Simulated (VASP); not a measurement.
# BN (zincblende type) (F-43m) in VASP: single point with PBE

Aim: the single point of BN (zincblende type) with PBE.

Program: VASP 6.6.1. These are calculated values, not measurements. Logs are shortened: lines on timing, memory, paths and dates and some standing lists are left out, and cuts for length are marked.

## Step 1: The cell of the first run

It takes space group F-43m (No. 216, cubic). The conventional cell has a = 3.625 Å, b = 3.625 Å, c = 3.625 Å, α = 90.00°, β = 90.00°, γ = 90.00°. Within 2.1 Å of B (site symmetry -43m) lie 4 N at 1.57 Å. Within 2.1 Å of N (site symmetry -43m) lie 4 B at 1.57 Å.

## Step 2: Single point, PBE

INCAR

```
PREC     = Accurate       # precision mode
ENCUT    = 600            # plane-wave cutoff, eV
EDIFF    = 1E-6           # SCF threshold, eV
ISMEAR   = -1             # smearing method
SIGMA    = 0.02           # smearing width, eV
LREAL    = F              # projectors in reciprocal space
LASPH    = T              # aspherical terms in the spheres
NELM     = 120            # most SCF steps
ALGO     = Normal         # electronic algorithm
ISIF     = 2              # what is computed and relaxed
LWAVE    = F              # write WAVECAR
LCHARG   = T              # write CHGCAR
GGA      = PE             # functional
LELF     = T              # ELF
LVHAR    = T            
NBANDS   = 11             # bands
GGA_COMPAT= F
```

KPOINTS

```
Automatic mesh
0
Gamma
  13 13 13
```

POSCAR

```
BN
1.0
    0.0000000000      1.8123558154      1.8123558154
    1.8123558154      0.0000000000      1.8123558154
    1.8123558154      1.8123558154      0.0000000000
B N
1 1
Direct
    0.0000000000      0.0000000000      0.0000000000
    0.2500000000      0.2500000000      0.2500000000
```

Potentials or basis: VASP PAW PBE potentials, release 64 (B, N).

The run is started by

```
> cat potpaw_PBE.64/B/POTCAR potpaw_PBE.64/N/POTCAR > POTCAR
> mpirun -np 1 vasp_std > vasp.out
```

OUTCAR:

```text
PREC = Accurate
   ENCUT = 600
   EDIFF = 1E-6
   ISMEAR = -1
   LREAL = F
   LASPH = T
   NELM = 120
   ISIF = 2
   GGA = PE

 ion  position               nearest neighbor table
   1  0.000  0.000  0.000-   2 1.57   2 1.57   2 1.57   2 1.57
   2  0.250  0.250  0.250-   1 1.57   1 1.57   1 1.57   1 1.57

  LATTYP: Found a face centered cubic cell.
 ALAT       =     3.6247116308

  Lattice vectors:

 A1 = (   0.0000000000,   1.8123558154,   1.8123558154)
 A2 = (   1.8123558154,   0.0000000000,   1.8123558154)
 A3 = (   1.8123558154,   1.8123558154,   0.0000000000)

Analysis of symmetry for initial positions (statically):
=====================================================================
 Subroutine PRICEL returns:
 Original cell was already a primitive cell.

 Routine SETGRP: Setting up the symmetry group for a
 face centered cubic supercell.

 Subroutine GETGRP returns: Found 24 space group operations
 (whereof 24 operations were pure point group operations)
 out of a pool of 48 trial point group operations.

The static configuration has the point symmetry T_d .

Analysis of symmetry for dynamics (positions and initial velocities):
=====================================================================
 Subroutine PRICEL returns:
 Original cell was already a primitive cell.

 Routine SETGRP: Setting up the symmetry group for a
 face centered cubic supercell.

 Subroutine GETGRP returns: Found 24 space group operations
 (whereof 24 operations were pure point group operations)
 out of a pool of 48 trial point group operations.

The dynamic configuration has the point symmetry T_d .

 Subroutine INISYM returns: Found 24 space group operations
 (whereof 24 operations are pure point group operations),
 and found     1 'primitive' translations

----------------------------------------------------------------------------------------

                                     Primitive cell

  volume of cell :      11.9058

  direct lattice vectors                    reciprocal lattice vectors
     0.000000000  1.812355815  1.812355815    -0.275884016  0.275884016  0.275884016
     1.812355815  0.000000000  1.812355815     0.275884016 -0.275884016  0.275884016
     1.812355815  1.812355815  0.000000000     0.275884016  0.275884016 -0.275884016

  length of vectors
     2.563058174  2.563058174  2.563058174     0.477845132  0.477845132  0.477845132

  position of ions in fractional coordinates (direct lattice)
     0.000000000  0.000000000  0.000000000
     0.250000000  0.250000000  0.250000000

  ion indices of the primitive-cell ions
   primitive index   ion index
                 1           1
                 2           2

----------------------------------------------------------------------------------------

 KPOINTS: Automatic mesh

Automatic generation of k-mesh.
 Grid dimensions read from file:
 generate k-points for:   13   13   13

 Generating k-lattice:

  Cartesian coordinates                     Fractional coordinates (reciprocal lattice)
    -0.021221847  0.021221847  0.021221847     0.076923077  0.000000000  0.000000000
     0.021221847 -0.021221847  0.021221847     0.000000000  0.076923077  0.000000000
     0.021221847  0.021221847 -0.021221847     0.000000000  0.000000000  0.076923077

  Length of vectors
     0.036757318  0.036757318  0.036757318

  Shift w.r.t. Gamma in fractional coordinates (k-lattice)
     0.000000000  0.000000000  0.000000000

 Subroutine IBZKPT returns following result:
 ===========================================

 Found     84 irreducible k-points:

 Following reciprocal coordinates:
            Coordinates               Weight
  0.000000  0.000000  0.000000      1.000000
  0.076923  0.000000  0.000000      8.000000
  0.153846  0.000000  0.000000      8.000000
  0.230769  0.000000  0.000000      8.000000
  0.307692  0.000000  0.000000      8.000000
  0.384615  0.000000  0.000000      8.000000
[... 16 lines left out ...]
  0.384615  0.153846  0.000000     24.000000
  0.461538  0.153846  0.000000     24.000000
 [... further k-points ...]
   k-points           NKPTS =     84   k-points in BZ     NKDIM =     84   number of bands    NBANDS=     11
   number of dos      NEDOS =    301   number of ions     NIONS =      2
   total plane-waves  NPLWV =   8000
   dimension x,y,z NGX =    20 NGY =   20 NGZ =   20
   dimension x,y,z NGXF=    40 NGYF=   40 NGZF=   40
   ions per type =               1   1
   NGX,Y,Z   is equivalent  to a cutoff of  12.97, 12.97, 12.97 a.u.
   NGXF,Y,Z  is equivalent  to a cutoff of  25.94, 25.94, 25.94 a.u.
 SYSTEM =  unknown system
   PREC   = accura    normal or accurate (medium, high low for compatibility)
   ISTART =      0    job   : 0-new  1-cont  2-samecut
   ICHARG =      2    charge: 1-file 2-atom 10-const
   ISPIN  =      1    spin polarized calculation?
   LNONCOLLINEAR =      F non collinear calculations
   LSORBIT =      F    spin-orbit coupling
   LASPH  =      T    aspherical Exc in radial PAW
   ENCUT  =  600.0 eV  44.10 Ry    6.64 a.u.   5.12  5.12  5.12*2*pi/ulx,y,z
   NELM   =    120;   NELMIN=  2; NELMDL= -5     # of ELM steps
   EDIFF  = 0.1E-05   stopping-criterion for ELM
   LREAL  =      F    real-space projection
   EDIFFG = 0.1E-04   stopping-criterion for IOM
   NSW    =      0    number of steps for IOM
   IBRION =     -1    ionic relax: 0-MD 1-quasi-New 2-CG
   NFREE  =      0    steps in history (QN), initial steepest desc. (CG)
   ISIF   =      2    stress and relaxation
   ISYM   =      2    0-nonsym 1-usesym 2-fastsym
   POTIM  = 0.5000    time-step for ionic-motion
   TEBEG  =    0.0;   TEEND  =   0.0 temperature during run
   PSTRESS=    0.0 pullay stress
   NELECT =       8.0000    total number of electrons
   NUPDOWN=      -1.0000    fix difference up-down
   EMIN   =  10.00;   EMAX   =-10.00  energy-range for DOS
   EFERMI =   0.00;   METHOD = LEGACY
   ISMEAR =    -1;   SIGMA  =   0.02  broadening in eV -4-tet -1-fermi 0-gaus
   EFERMI_NEDOS =   21; number of points for ismear=-14 and -15
   IALGO  =     38    algorithm
   IMIX   =      4    mixing-type and parameters
     AMIX     =   0.40;   BMIX     =  1.00
     AMIX_MAG =   1.60;   BMIX_MAG =  1.00
  volume/ion in A,a.u.               =       5.95        40.17
  Fermi-wavevector in a.u.,A,eV,Ry     =   1.433897  2.709673 27.974412  2.056061
  Thomas-Fermi vector in A             =   2.553365
   LORBIT       =      0    0 simple, 1 ext, 2 COOP (PROOUT), +10 PAW based schemes
   GGA     = PE    functional components
   LHFCALC =     F    Hartree Fock is set to
   AEXX    =    0.0000 exact exchange contribution
   IVDW    =     0    specifies the selected vdW correction
   LEPSILON=     F    determine dielectric tensor
   LRPA    =     F    only Hartree local field effects (RPA)
 non-spin polarized calculation
  energy-cutoff  :      600.00
  volume of cell :       11.91
 maximum number of plane-waves:       411
   NGX = 11   NGY = 11   NGZ = 11

 number of electron       7.9999999 magnetization

 Free energy of the ion-electron system (eV)
  ---------------------------------------------------
  ext. energy  EPLUGINS =         0.00000000
  ---------------------------------------------------
  free energy    TOTEN  =       -17.45462111 eV

  energy without entropy =      -17.45462111  energy(sigma->0) =      -17.45462111

 E-fermi :   7.8291     XC(G=0): -12.7825

 val. band max:        7.3037244033   @ k =   0.0000   0.0000   0.0000
 cond. band min:      11.8283916151   @ k =   0.4615   0.4615   0.0000
 fundamental gap:      4.5246672118
 Fermi energy:         7.8291478417

 k-point     1 :       0.0000    0.0000    0.0000
  band No.  band energies     occupation
      1     -12.8358      2.00000
      2       7.3037      2.00000
      3       7.3037      2.00000
      4       7.3037      2.00000
      5      16.0852      0.00000
      6      16.0852      0.00000
      7      16.0852      0.00000
      8      17.5231      0.00000
      9      31.9052      0.00000
     10      34.9722      0.00000
     11      34.9722      0.00000

 k-point     2 :       0.0769    0.0000    0.0000
  band No.  band energies     occupation
      1     -12.6927      2.00000
      2       6.5211      2.00000
      3       7.1499      2.00000
      4       7.1499      2.00000
      5      16.2605      0.00000
      6      16.3189      0.00000
      7      16.3189      0.00000
      8      18.0119      0.00000
      9      31.7470      0.00000
     10      32.9372      0.00000
     11      32.9372      0.00000

 k-point     3 :       0.1538    0.0000    0.0000
  band No.  band energies     occupation
      1     -12.2678      2.00000
      2       4.6684      2.00000
      3       6.7649      2.00000
      4       6.7649      2.00000
      5      16.5339      0.00000
      6      16.8834      0.00000
      7      16.8834      0.00000
      8      19.2075      0.00000
      9      31.2868      0.00000
     10      31.4003      0.00000
     11      31.4003      0.00000

 k-point     4 :       0.2308    0.0000    0.0000
  band No.  band energies     occupation
      1     -11.5776      2.00000
      2       2.4283      2.00000
      3       6.2988      2.00000
      4       6.2988      2.00000
      5      16.8014      0.00000
      6      17.4751      0.00000
      7      17.4751      0.00000
      8      20.4855      0.00000
      9      30.7565      0.00000
     10      30.8108      0.00000
     11      30.8108      0.00000
[... 239 lines left out ...]
 k-point    22 :       0.3077    0.1538    0.0000
  band No.  band energies     occupation
      1     -10.8172      2.00000
      2       1.8062      2.00000
      3       4.7759      2.00000
      4       5.1777      2.00000
      5      15.4424      0.00000
      6      19.1666      0.00000
      7      19.6928      0.00000
      8      20.0557      0.00000
      9      26.5865      0.00000
     10      33.5238      0.00000
     11      34.9248      0.00000

 k-point    23 :       0.3846    0.1538    0.0000
  band No.  band energies     occupation
      1      -9.8716      2.00000
      2      -0.2076      2.00000
      3       4.5313      2.00000
      4       4.6119      2.00000
      5      15.8430      0.00000
      6      19.3554      0.00000
      7      19.8892      0.00000
      8      20.7759      0.00000
      9      27.4602      0.00000
     10      33.3048      0.00000
     11      35.2150      0.00000

 k-point    24 :       0.4615    0.1538    0.0000
  band No.  band energies     occupation
      1      -8.8925      2.00000
      2      -1.9045      2.00000
      3       4.0604      2.00000
      4       4.4977      2.00000
      5      16.1608      0.00000
      6      19.3346      0.00000
      7      19.7618      0.00000
      8      21.8929      0.00000
      9      28.0741      0.00000
     10      33.3926      0.00000
     11      35.2330      0.00000

 [... further k-points ...]
[... 5 lines left out ...]
  --------------------------------------------------------------------------------------
  -------------------------------------------------------------------------------------
  Total       -0.0028353     -0.0028353     -0.0028353      0.0000000      0.0000000      0.0000000
  in kB       -0.3815540     -0.3815540     -0.3815540      0.0000000      0.0000000      0.0000000
  external PRESSURE =      -0.3815540 kB  Pullay stress =       0.0000000 kB

 VOLUME and BASIS-vectors are now :
 -----------------------------------------------------------------------------
  energy-cutoff  :      600.00
  volume of cell :       11.91
      direct lattice vectors                 reciprocal lattice vectors
     0.000000000  1.812355815  1.812355815    -0.275884016  0.275884016  0.275884016
     1.812355815  0.000000000  1.812355815     0.275884016 -0.275884016  0.275884016
     1.812355815  1.812355815  0.000000000     0.275884016  0.275884016 -0.275884016

 POSITION                                       TOTAL-FORCE (eV/Angst)
 -----------------------------------------------------------------------------------
      0.00000      0.00000      0.00000        -0.000000     -0.000000     -0.000000
      0.90618      0.90618      0.90618         0.000000      0.000000      0.000000
 -----------------------------------------------------------------------------------
    total drift:                                0.000000      0.000000      0.000000

  FREE ENERGIE OF THE ION-ELECTRON SYSTEM (eV)
  ---------------------------------------------------
  free  energy   TOTEN  =       -17.4546211077 eV

  energy  without entropy=      -17.4546211077  energy(sigma->0) =      -17.45462111
```

Run time: 17 s. Hardware: 1 thread of Intel Xeon 8481C, shared host; peak memory 0.13 GiB.

Results:

* Free energy: -17.4546 eV
* Pressure: 0.0 GPa
* Band gap on the k mesh: 4.52 eV (least direct gap 8.78 eV)

Caveat: an odd mesh through Γ misses points on the zone boundary, where band edges can lie.
